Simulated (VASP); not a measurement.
Wanted: the native input for a VASP 6.6.1 run.

- Task: single point
- Functional: PBE
- Potentials or basis: VASP PAW PBE potentials, release 64 (Ag, Cl)
- Cutoff: 520 eV
- k mesh: 2 × 2 × 2, shifted
- Occupations: gaussian, width 0.1 eV
- Spin: no spin polarisation
- Dipole correction: no
- Further INCAR settings: ALGO = Normal; EDIFF = 1e-06; NBANDS = 56; ISYM = 0

The structure of AgCl lies in POSCAR:

```
AgCl
1.0
    5.6399597619     -1.3458511723      1.3545698993
   -1.2720280247      7.2743974616     -0.4288454942
    1.2379960521     -0.4290779929      7.3643202532
Ag Cl
5 5
Direct
    0.2337886295      0.9439304922      0.4235058068
    1.0345275606      0.3444574096      0.2229904901
    0.4354934093      0.5439812268      0.6203102304
    0.6349221081      0.1456215949      0.8247071804
   -0.1635178019      0.7450752567      0.0200213187
    0.4831329886      0.4455677830      0.9240288589
    0.8844821877      0.6452539965      0.3230355438
    0.6836303340      0.0442368556      0.1253771870
    0.0826578273      0.2442107028      0.5248326922
    0.2862627862      0.8453646962      0.7239849438
```

The input as run:

INCAR

```
PREC = Accurate
ENCUT = 520
EDIFF = 1E-6
ISMEAR = 0
SIGMA = 0.1
LREAL = F
LASPH = T
NELM = 60
ALGO = Normal
ISIF = 2
LWAVE = F
LCHARG = F
GGA = PE
NBANDS = 56
ISYM = 0
```

KPOINTS

```
Automatic mesh
0
Gamma
  2 2 2
  0.5 0.5 0.5
```

Potentials or basis: VASP PAW PBE potentials, release 64 (Ag, Cl).

The run is started by

```sh
$ cat potpaw_PBE.64/Ag/POTCAR potpaw_PBE.64/Cl/POTCAR > POTCAR
$ mpirun -np 1 vasp_std > vasp.out
```

It gave:

```
Pressure               : -0.1 GPa
Largest force          : 0.011 eV/Å
Band gap on the k mesh : 2.23 eV
```

Caveat: the k points lie up to 0.62 Å⁻¹ apart.

Wall time 39 s on 1 thread of Intel(R) Xeon(R) 6975P-C (Granite Rapids) (shared host), peak memory 0.38 GiB.
